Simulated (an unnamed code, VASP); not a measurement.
ZrNbSe3 in VASP and in the unnamed code

```
CELL_PARAMETERS angstrom
4.98876 0.00000 0.00000
0.00000 4.98876 0.00000
0.00000 0.00000 4.98876
ATOMIC_POSITIONS crystal
Zr 0.50000 0.50000 0.50000
Nb 0.00000 0.00000 0.00000
Se 0.50000 0.00000 0.00000
Se 0.00000 0.00000 0.50000
Se 0.00000 0.50000 0.00000
```

Change from the starting cell: species swapped into the KMnF3 type (Pm-3m, No. 221).

Alike in both runs: functional PBE; k mesh 8 × 8 × 8; occupations gaussian, width 0.1 eV; collinear spin.

The unnamed code relaxed the structure, and its values are those at the end. VASP's run is a single point on that final structure, the one shown.

|  | VASP | unnamed code |
| --- | --- | --- |
| version | VASP 6.6.1 | unnamed code |
| potentials or method | VASP PAW PBE potentials, release 64 (Zr_sv, Nb_sv, Se) | scalar-relativistic, plane waves, PAW |
| plane-wave cutoff (eV) | 520 | 420 |
| valence electrons in the cell | 43 | 73 |

|  | VASP | unnamed code | unnamed code less VASP |
| --- | --- | --- | --- |
| gap on the k mesh at the Fermi level (eV) | none | none | - |
| pressure (GPa) | 0.0 | 0.0 | +0.02 |
| net moment per atom (μB) | 0.41 | 0.41 | +0.001 |
| size of the moment on the site where the two differ most (μB) | 1.23 | 1.45 | +0.219 |

Site moments also hang on the region over which each program counts them. A gap of «none» marks a metal or a gap that the smearing closes. The functional is the same, so the differences come from potentials, cutoffs and numerics. VASP's potentials hold 43 valence electrons a cell and the unnamed code's 73, so a difference there can come from the potentials and not from the codes.

Cost of the runs:

- unnamed code: 104 s of wall time on 1 thread of an Arm Neoverse V2, started by `dft run input.yaml --threads 1 --pin off --max-ram 2560MiB --backend cpu --events-out ev --progress --plain --runs-dir out`.

Each time is that of a single run on a host shared with other jobs, which can slow it. The unnamed code's time covers its whole relaxation, of 4 steps. The unnamed code was a development build. These times show the scale of the cost.
